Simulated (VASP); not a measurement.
# BeGeSb2 (P3m1) in VASP: notebook

The runs below take BeGeSb2 through single point, with PBEsol.

Program: VASP 6.6.1. These are calculated values, not measurements. Logs are shortened: lines on timing, memory, paths and dates and some standing lists are left out, and cuts for length are marked.

**1. The cell of the first run**

The structure is trigonal, space group P3m1 (No. 156). Conventional cell: a = 4.140 Å, b = 4.140 Å, c = 6.860 Å, α = 90.00°, β = 90.00°, γ = 120.00°. Within 3.2 Å of Be (site symmetry 3m) lie 4 Sb at 2.44 to 2.53 Å. Ge (site symmetry 3m) has 4 Sb at 2.63 to 2.67 Å within 3.5 Å. Sb (site symmetry 3m) has 1 Be at 2.53 Å and 3 Ge at 2.67 Å within 3.3 Å. Within 3.2 Å of Sb (site symmetry 3m) lie 3 Be at 2.44 Å and 1 Ge at 2.63 Å.

**2. Single point, PBEsol**

Input file INCAR:

```
SYSTEM = BeGeSb2
ALGO = Normal
EDIFF = 1E-6
ENCUT = 600
GGA = PS
GGA_COMPAT = .FALSE.
ISIF = 2
ISMEAR = -1
LASPH = .TRUE.
LCHARG = .FALSE.
LREAL = .FALSE.
LWAVE = .FALSE.
NBANDS = 21
NELM = 120
PREC = Accurate
SIGMA = 0.02
```

Input file KPOINTS:

```
k-points
0
G
  4 4 4
  0 0 0
```

Input file POSCAR:

```
BeGeSb2
1.0
    4.1402637509      0.0000000000      0.0000000000
   -2.0701318755      3.5855735867      0.0000000000
    0.0000000000      0.0000000000      6.8599833423
Be Ge Sb
1 1 2
Direct
    0.3333333333      0.6666666667     -0.0224464889
    0.6666666667      0.3333333333      0.5215349370
    0.3333333333      0.6666666667      0.3465829828
    0.6666666667      0.3333333333      0.9043285691
```

Potentials or basis: VASP PAW PBE potentials, release 64 (Be, Ge_d, Sb).

Command:

```sh
$ cat potpaw_PBE.64/Be/POTCAR potpaw_PBE.64/Ge_d/POTCAR potpaw_PBE.64/Sb/POTCAR > POTCAR
$ mpirun -np 1 vasp_std > vasp.out
```

OUTCAR:

```text
SYSTEM = BeGeSb2
   EDIFF = 1E-6
   ENCUT = 600
   GGA = PS
   ISIF = 2
   ISMEAR = -1
   LASPH = .TRUE.
   LREAL = .FALSE.
   NELM = 120
   PREC = Accurate

 ion  position               nearest neighbor table
   1  0.333  0.667  0.978-   4 2.44   4 2.44   4 2.44   3 2.53
   2  0.667  0.333  0.522-   4 2.63   3 2.67   3 2.67   3 2.67
   3  0.333  0.667  0.347-   1 2.53   2 2.67   2 2.67   2 2.67
   4  0.667  0.333  0.904-   1 2.44   1 2.44   1 2.44   2 2.63

  LATTYP: Found a hexagonal cell.
 ALAT       =     4.1402637509
 C/A-ratio  =     1.6568952499

  Lattice vectors:

 A1 = (   4.1402637509,   0.0000000000,   0.0000000000)
 A2 = (  -2.0701318755,   3.5855735867,   0.0000000000)
 A3 = (   0.0000000000,   0.0000000000,   6.8599833423)

Analysis of symmetry for initial positions (statically):
=====================================================================
 Subroutine PRICEL returns:
 Original cell was already a primitive cell.

 Routine SETGRP: Setting up the symmetry group for a
 hexagonal supercell.

 Subroutine GETGRP returns: Found  6 space group operations
 (whereof  6 operations were pure point group operations)
 out of a pool of 24 trial point group operations.

The static configuration has the point symmetry C_3v.

Analysis of symmetry for dynamics (positions and initial velocities):
=====================================================================
 Subroutine PRICEL returns:
 Original cell was already a primitive cell.

 Routine SETGRP: Setting up the symmetry group for a
 hexagonal supercell.

 Subroutine GETGRP returns: Found  6 space group operations
 (whereof  6 operations were pure point group operations)
 out of a pool of 24 trial point group operations.

The dynamic configuration has the point symmetry C_3v.

 Subroutine INISYM returns: Found  6 space group operations
 (whereof  6 operations are pure point group operations),
 and found     1 'primitive' translations

----------------------------------------------------------------------------------------

                                     Primitive cell

  volume of cell :     101.8380

  direct lattice vectors                    reciprocal lattice vectors
     4.140263751  0.000000000  0.000000000     0.241530506  0.139447703  0.000000000
    -2.070131875  3.585573587  0.000000000     0.000000000  0.278895406  0.000000000
[... 75 lines left out ...]
   ENCUT  =  600.0 eV  44.10 Ry    6.64 a.u.   8.27  8.27 13.70*2*pi/ulx,y,z
   NELM   =    120;   NELMIN=  2; NELMDL= -5     # of ELM steps
   EDIFF  = 0.1E-05   stopping-criterion for ELM
   LREAL  =      F    real-space projection
   EDIFFG = 0.1E-04   stopping-criterion for IOM
   NSW    =      0    number of steps for IOM
   IBRION =     -1    ionic relax: 0-MD 1-quasi-New 2-CG
   NFREE  =      0    steps in history (QN), initial steepest desc. (CG)
   ISIF   =      2    stress and relaxation
   ISYM   =      2    0-nonsym 1-usesym 2-fastsym
   POTIM  = 0.5000    time-step for ionic-motion
   TEBEG  =    0.0;   TEEND  =   0.0 temperature during run
   PSTRESS=    0.0 pullay stress
   NELECT =      26.0000    total number of electrons
   NUPDOWN=      -1.0000    fix difference up-down
   EMIN   =  10.00;   EMAX   =-10.00  energy-range for DOS
   EFERMI =   0.00;   METHOD = LEGACY
   ISMEAR =    -1;   SIGMA  =   0.02  broadening in eV -4-tet -1-fermi 0-gaus
   EFERMI_NEDOS =   21; number of points for ismear=-14 and -15
   IALGO  =     38    algorithm
   IMIX   =      4    mixing-type and parameters
     AMIX     =   0.40;   BMIX     =  1.00
     AMIX_MAG =   1.60;   BMIX_MAG =  1.00
  volume/ion in A,a.u.               =      25.46       171.81
  Fermi-wavevector in a.u.,A,eV,Ry     =   1.038555  1.962584 14.675188  1.078596
  Thomas-Fermi vector in A             =   2.173044
   LORBIT       =      0    0 simple, 1 ext, 2 COOP (PROOUT), +10 PAW based schemes
   GGA     = PS    functional components
   LHFCALC =     F    Hartree Fock is set to
   AEXX    =    0.0000 exact exchange contribution
   IVDW    =     0    specifies the selected vdW correction
   LEPSILON=     F    determine dielectric tensor
   LRPA    =     F    only Hartree local field effects (RPA)
 non-spin polarized calculation
  energy-cutoff  :      600.00
  volume of cell :      101.84
 maximum number of plane-waves:      3424
 NGX is ok and might be reduce to    36
   NGX = 17   NGY = 17   NGZ = 27

 number of electron      25.9999994 magnetization

 Free energy of the ion-electron system (eV)
  ---------------------------------------------------
  ext. energy  EPLUGINS =         0.00000000
  ---------------------------------------------------
  free energy    TOTEN  =       -17.42224399 eV

  energy without entropy =      -17.41664060  energy(sigma->0) =      -17.41944229

 E-fermi :   5.3583     XC(G=0):  -9.3018

 val. band max:        5.3538002857   @ k =   0.0000   0.0000   0.2500
 cond. band min:       5.3641790206   @ k =   0.5000  -0.0000   0.5000
 fundamental gap:      0.0103787349
 Fermi energy:         5.3582688413

 k-point     1 :       0.0000    0.0000    0.0000
  band No.  band energies     occupation
      1     -19.6514      2.00000
      2     -19.6514      2.00000
      3     -19.6373      2.00000
      4     -19.6274      2.00000
      5     -19.6274      2.00000
      6      -7.0481      2.00000
[... 301 lines left out ...]
     20      10.9882      0.00000
     21      11.3760      0.00000

------------------------ aborting loop because EDIFF is reached ----------------------------------------

  FORCE on cell =-STRESS in cart. coord.  units (eV):
  Direction    XX          YY          ZZ          XY          YZ          ZX
  --------------------------------------------------------------------------------------
  -------------------------------------------------------------------------------------
  Total       -0.1227092     -0.1227092     -0.7095363      0.0000000      0.0000000      0.0000000
  in kB       -1.9305370     -1.9305370    -11.1628610      0.0000000      0.0000000      0.0000000
  external PRESSURE =      -5.0079783 kB  Pullay stress =       0.0000000 kB

 VOLUME and BASIS-vectors are now :
 -----------------------------------------------------------------------------
  energy-cutoff  :      600.00
  volume of cell :      101.84
      direct lattice vectors                 reciprocal lattice vectors
     4.140263751  0.000000000  0.000000000     0.241530506  0.139447703  0.000000000
    -2.070131875  3.585573587  0.000000000     0.000000000  0.278895406  0.000000000
     0.000000000  0.000000000  6.859983342     0.000000000  0.000000000  0.145772949

 POSITION                                       TOTAL-FORCE (eV/Angst)
 -----------------------------------------------------------------------------------
     -0.00000      2.39038      6.70600        -0.000000      0.000000      0.064975
      2.07013      1.19519      3.57772         0.000000      0.000000     -0.064161
     -0.00000      2.39038      2.37755        -0.000000     -0.000000     -0.152644
      2.07013      1.19519      6.20368         0.000000      0.000000      0.151831
 -----------------------------------------------------------------------------------
    total drift:                                0.000000      0.000000      0.000112

  FREE ENERGIE OF THE ION-ELECTRON SYSTEM (eV)
  ---------------------------------------------------
  free  energy   TOTEN  =       -17.4222439885 eV

  energy  without entropy=      -17.4166405963  energy(sigma->0) =      -17.41944229
```

It took 61 s on 1 thread of Intel Xeon (Emerald Rapids), shared host; peak memory 0.26 GiB.

What came out:

```yaml
Free_energy: -17.4222 eV
Pressure: -0.5 GPa
Largest_force: 0.153 eV/Å
Band_gap_on_the_k_mesh: zero (bands 13 and 14 overlap by 0.30 eV)
```

Forces on the atoms (eV/Å):
```
Be   0.000  0.000  0.065
Ge   0.000  0.000 -0.064
Sb   0.000  0.000 -0.153
Sb   0.000  0.000  0.152
```

Caveat: the k points lie up to 0.44 Å⁻¹ apart; semilocal functionals underestimate gaps, and a narrow one can read as zero; the PAW data sets were made with another functional, which shifts forces and pressure a little; spin-orbit coupling is left out, which moves the levels of the heavy elements.

**3. Single point, PBEsol**

Input file INCAR:

```
SYSTEM = BeGeSb2
  ALGO = Normal
  EDIFF = 1E-6
  ENCUT = 600
  GGA = PS
  GGA_COMPAT = .FALSE.
  ISIF = 2
  ISMEAR = 0
  LASPH = .TRUE.
  LCHARG = .TRUE.
  LELF = .TRUE.
  LREAL = .FALSE.
  LVHAR = .TRUE.
  LWAVE = .FALSE.
  NBANDS = 21
  NELM = 120
  PREC = Accurate
  SIGMA = 0.05
```

Input file KPOINTS:

```
k-points
0
G
  6 6 4
  0 0 0
```

POSCAR is that of step 2.

Potentials or basis: VASP PAW PBE potentials, release 64 (Be, Ge_d, Sb).

Command:

```sh
$ cat potpaw_PBE.64/Be/POTCAR potpaw_PBE.64/Ge_d/POTCAR potpaw_PBE.64/Sb/POTCAR > POTCAR
$ mpirun -np 1 vasp_std > vasp.out
```

OUTCAR:

```text
SYSTEM = BeGeSb2
   EDIFF = 1E-6
   ENCUT = 600
   GGA = PS
   ISIF = 2
   ISMEAR = 0
   LASPH = .TRUE.
   LREAL = .FALSE.
   NELM = 120
   PREC = Accurate

 ion  position               nearest neighbor table
   1  0.333  0.667  0.978-   4 2.44   4 2.44   4 2.44   3 2.53
   2  0.667  0.333  0.522-   4 2.63   3 2.67   3 2.67   3 2.67
   3  0.333  0.667  0.347-   1 2.53   2 2.67   2 2.67   2 2.67
   4  0.667  0.333  0.904-   1 2.44   1 2.44   1 2.44   2 2.63

  LATTYP: Found a hexagonal cell.
 ALAT       =     4.1402637509
 C/A-ratio  =     1.6568952499

  Lattice vectors:

 A1 = (   4.1402637509,   0.0000000000,   0.0000000000)
 A2 = (  -2.0701318755,   3.5855735867,   0.0000000000)
 A3 = (   0.0000000000,   0.0000000000,   6.8599833423)

Analysis of symmetry for initial positions (statically):
=====================================================================
 Subroutine PRICEL returns:
 Original cell was already a primitive cell.

 Routine SETGRP: Setting up the symmetry group for a
 hexagonal supercell.

 Subroutine GETGRP returns: Found  6 space group operations
 (whereof  6 operations were pure point group operations)
 out of a pool of 24 trial point group operations.

The static configuration has the point symmetry C_3v.

Analysis of symmetry for dynamics (positions and initial velocities):
=====================================================================
 Subroutine PRICEL returns:
 Original cell was already a primitive cell.

 Routine SETGRP: Setting up the symmetry group for a
 hexagonal supercell.

 Subroutine GETGRP returns: Found  6 space group operations
 (whereof  6 operations were pure point group operations)
 out of a pool of 24 trial point group operations.

The dynamic configuration has the point symmetry C_3v.

 Subroutine INISYM returns: Found  6 space group operations
 (whereof  6 operations are pure point group operations),
 and found     1 'primitive' translations

[... 114 lines left out ...]
   IALGO  =     38    algorithm
   IMIX   =      4    mixing-type and parameters
     AMIX     =   0.40;   BMIX     =  1.00
     AMIX_MAG =   1.60;   BMIX_MAG =  1.00
  volume/ion in A,a.u.               =      25.46       171.81
  Fermi-wavevector in a.u.,A,eV,Ry     =   1.038555  1.962584 14.675188  1.078596
  Thomas-Fermi vector in A             =   2.173044
   LORBIT       =      0    0 simple, 1 ext, 2 COOP (PROOUT), +10 PAW based schemes
   GGA     = PS    functional components
   LHFCALC =     F    Hartree Fock is set to
   AEXX    =    0.0000 exact exchange contribution
   IVDW    =     0    specifies the selected vdW correction
   LEPSILON=     F    determine dielectric tensor
   LRPA    =     F    only Hartree local field effects (RPA)
 non-spin polarized calculation
 Gauss-broadening in eV      SIGMA  =   0.05
  energy-cutoff  :      600.00
  volume of cell :      101.84
 maximum number of plane-waves:      3424
 NGX is ok and might be reduce to    36
   NGX = 17   NGY = 17   NGZ = 27

 number of electron      25.9999994 magnetization

 Free energy of the ion-electron system (eV)
  ---------------------------------------------------
  ext. energy  EPLUGINS =         0.00000000
  ---------------------------------------------------
  free energy    TOTEN  =       -17.55130527 eV

  energy without entropy =      -17.55051581  energy(sigma->0) =      -17.55091054

 E-fermi :   5.2465     XC(G=0):  -9.3107

 val. band max:        5.2120682714   @ k =   0.1667  -0.0000   0.0000
 cond. band min:       5.3460407783   @ k =   0.5000   0.0000   0.5000
 fundamental gap:      0.1339725069
 Fermi energy:         5.2465276511

 k-point     1 :       0.0000    0.0000    0.0000
  band No.  band energies     occupation
      1     -19.6965      2.00000
      2     -19.6965      2.00000
      3     -19.6757      2.00000
      4     -19.6681      2.00000
      5     -19.6681      2.00000
      6      -7.0766      2.00000
[... 565 lines left out ...]
     20      11.8923      0.00000
     21      11.9627      0.00000

------------------------ aborting loop because EDIFF is reached ----------------------------------------

  FORCE on cell =-STRESS in cart. coord.  units (eV):
  Direction    XX          YY          ZZ          XY          YZ          ZX
  --------------------------------------------------------------------------------------
  -------------------------------------------------------------------------------------
  Total       -0.4800468     -0.4800468     -0.5330599      0.0000000      0.0000000      0.0000000
  in kB       -7.5523908     -7.5523908     -8.3864255      0.0000000      0.0000000      0.0000000
  external PRESSURE =      -7.8304023 kB  Pullay stress =       0.0000000 kB

 VOLUME and BASIS-vectors are now :
 -----------------------------------------------------------------------------
  energy-cutoff  :      600.00
  volume of cell :      101.84
      direct lattice vectors                 reciprocal lattice vectors
     4.140263751  0.000000000  0.000000000     0.241530506  0.139447703  0.000000000
    -2.070131875  3.585573587  0.000000000     0.000000000  0.278895406  0.000000000
     0.000000000  0.000000000  6.859983342     0.000000000  0.000000000  0.145772949

 POSITION                                       TOTAL-FORCE (eV/Angst)
 -----------------------------------------------------------------------------------
     -0.00000      2.39038      6.70600         0.000000     -0.000000      0.035552
      2.07013      1.19519      3.57772        -0.000000      0.000000      0.000422
     -0.00000      2.39038      2.37755        -0.000000     -0.000000     -0.179473
      2.07013      1.19519      6.20368         0.000000      0.000000      0.143498
 -----------------------------------------------------------------------------------
    total drift:                                0.000000      0.000000     -0.000036

  FREE ENERGIE OF THE ION-ELECTRON SYSTEM (eV)
  ---------------------------------------------------
  free  energy   TOTEN  =       -17.5513052656 eV

  energy  without entropy=      -17.5505158096  energy(sigma->0) =      -17.55091054
```

It took 95 s on 1 thread of Intel Xeon 8481C, shared host; peak memory 0.29 GiB.

Results:

```
Free energy            : -17.5513 eV
Pressure               : -0.8 GPa
Largest force          : 0.179 eV/Å
Band gap on the k mesh : zero (bands 13 and 14 overlap by 0.51 eV)
```

Forces on the atoms (eV/Å):
```
Be   0.000  0.000  0.036
Ge   0.000  0.000  0.000
Sb   0.000  0.000 -0.179
Sb   0.000  0.000  0.143
```

Levels at points of the mesh, in eV from the Fermi level:
| k point | band 11 | band 12 | band 13 | band 14 | band 15 | band 16 |
| --- | --- | --- | --- | --- | --- | --- |
| (0.00, 0.00, 0.00) | -0.81 | -0.12 | 0.42 | 0.42 | 2.00 | 2.00 |
| (0.50, 0.00, 0.00) | -2.94 | -2.67 | -0.97 | 0.37 | 2.84 | 3.17 |
| (0.00, 0.00, 0.50) | -1.19 | -0.20 | -0.20 | 0.47 | 2.54 | 2.54 |
| (0.50, 0.00, 0.50) | -2.64 | -2.12 | -1.58 | 0.10 | 1.11 | 2.58 |

Caveat: the PAW data sets were made with another functional, which shifts forces and pressure a little; spin-orbit coupling is left out, which moves the levels of the heavy elements.

**4. Single point, PBEsol**

Input file INCAR:

```
SYSTEM = BeGeSb2
  ALGO = Normal
  EDIFF = 1E-6
  ENCUT = 600
  GGA = PS
  GGA_COMPAT = .FALSE.
  ISIF = 2
  ISMEAR = 1
  LASPH = .TRUE.
  LCHARG = .FALSE.
  LREAL = .FALSE.
  LWAVE = .FALSE.
  NBANDS = 21
  NELM = 120
  PREC = Accurate
  SIGMA = 0.001
```

KPOINTS is that of step 3.

POSCAR is that of step 3.

Command:

```sh
$ cat potpaw_PBE.64/Be/POTCAR potpaw_PBE.64/Ge_d/POTCAR potpaw_PBE.64/Sb/POTCAR > POTCAR
$ mpirun -np 1 vasp_std > vasp.out
```

Wall time 63 s (1 thread of Intel Xeon 8481C, shared host); peak memory 0.29 GiB.

The run converged. Its results:

- Free energy: -17.5506 eV
- Pressure: -0.8 GPa
- Largest force: 0.180 eV/Å
- Band gap on the k mesh: zero (bands 13 and 14 overlap by 0.52 eV)

Forces on the atoms (eV/Å):
```
Be   0.000  0.000  0.036
Ge   0.000  0.000  0.001
Sb   0.000  0.000 -0.180
Sb   0.000  0.000  0.143
```

Stress tensor (GPa, compression positive):
```
-0.74  0.00  0.00
 0.00 -0.74  0.00
 0.00  0.00 -0.82
```

Levels at points of the mesh, in eV from the Fermi level:
```
           k point  band 10  band 11  band 12  band 13  band 14  band 15  band 16  band 17
(0.00, 0.00, 0.00)    -1.42    -0.77    -0.08     0.46     0.46     2.03     2.03     2.51
(0.50, 0.00, 0.00)    -4.23    -2.90    -2.63    -0.94     0.40     2.87     3.20     3.26
(0.00, 0.00, 0.50)    -1.16    -1.16    -0.16    -0.16     0.50     2.57     2.57     2.60
(0.50, 0.00, 0.50)    -2.63    -2.60    -2.08    -1.54     0.13     1.14     2.61     2.62
```

Caveat: the PAW data sets were made with another functional, which shifts forces and pressure a little; spin-orbit coupling is left out, which moves the levels of the heavy elements.

[end of part 1 of 2]

The gap in the log of VASP goes by the Fermi energy; the results here count the filled bands.